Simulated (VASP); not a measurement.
A run of VASP 6.6.1 is set up as follows.

POSCAR

```
N
1.0
    4.1672328106      0.0000000000      0.0000000000
   -2.0836164053      3.6089294775      0.0000000000
    0.0000000000      0.0000000000      7.0060035100
N
4
Direct
    0.6666666667      0.3333333333      0.6710699600
    0.6666666667      0.3333333333      0.8289300400
    0.3333333333      0.6666666667      0.1710699600
    0.3333333333      0.6666666667      0.3289300400
```

The input INCAR.step1:

```
PREC     = Accurate       # precision mode
ENCUT    = 520            # plane-wave cutoff, eV
EDIFF    = 1E-5           # SCF threshold, eV
ISMEAR   = -1             # smearing method
SIGMA    = 0.05           # smearing width, eV
LREAL    = False          # projectors in reciprocal space
LASPH    = True           # aspherical terms in the spheres
NELM     = 80             # most SCF steps
ALGO     = Normal         # electronic algorithm
ISIF     = 2              # what is computed and relaxed
LWAVE    = True           # write WAVECAR
LCHARG   = False          # write CHGCAR
GGA      = PE             # functional
NBANDS   = 18             # bands
```

The input INCAR.step2:

```
PREC     = Accurate       # precision mode
ENCUT    = 520            # plane-wave cutoff, eV
EDIFF    = 1E-6           # SCF threshold, eV
ISMEAR   = -1             # smearing method
SIGMA    = 0.05           # smearing width, eV
LREAL    = False          # projectors in reciprocal space
LASPH    = True           # aspherical terms in the spheres
NELM     = 80             # most SCF steps
ALGO     = Normal         # electronic algorithm
ISIF     = 2              # what is computed and relaxed
LWAVE    = False          # write WAVECAR
LCHARG   = False          # write CHGCAR
GGA      = PE             # functional
LHFCALC  = True           # exact exchange
AEXX     = 0.3            # exact-exchange fraction
HFSCREEN = 0.2            # screening, 1/A
PRECFOCK = Normal       
ISTART   = 1            
NBANDS   = 18             # bands
```

File KPOINTS:

```
regular mesh
0
Gamma
  4 4 2
```

Potentials or basis: VASP PAW PBE potentials, release 64 (N).

Command:

```sh
$ cat potpaw_PBE.64/N/POTCAR > POTCAR
$ cp INCAR.step1 INCAR
$ mpirun -np 1 vasp_std > vasp.out
$ cp INCAR.step2 INCAR
$ mpirun -np 1 vasp_std > vasp.out
```

(1) Estimate the band gap on the k mesh.

(2) What does it give for the pressure?

(3) Predict the largest force.

Results:

(1) 9.90 eV (least direct gap 10.12 eV).

(2) -1.0 GPa.

(3) 0.898 eV/Å.

Caveat: the k points lie up to 0.45 Å⁻¹ apart; the standard files for N, O and F lose accuracy on very short bonds; this functional lacks dispersion, which holds the molecules together, so the pressure and a relaxed volume are unreliable; the PAW data sets were made with another functional, which shifts forces and pressure a little.

Run time: the VASP run behind this (4 atoms in its input) took 3 min of wall time on one MPI rank of Intel Xeon Platinum 8559C (Emerald Rapids). The host was shared with other jobs, which can slow a run.
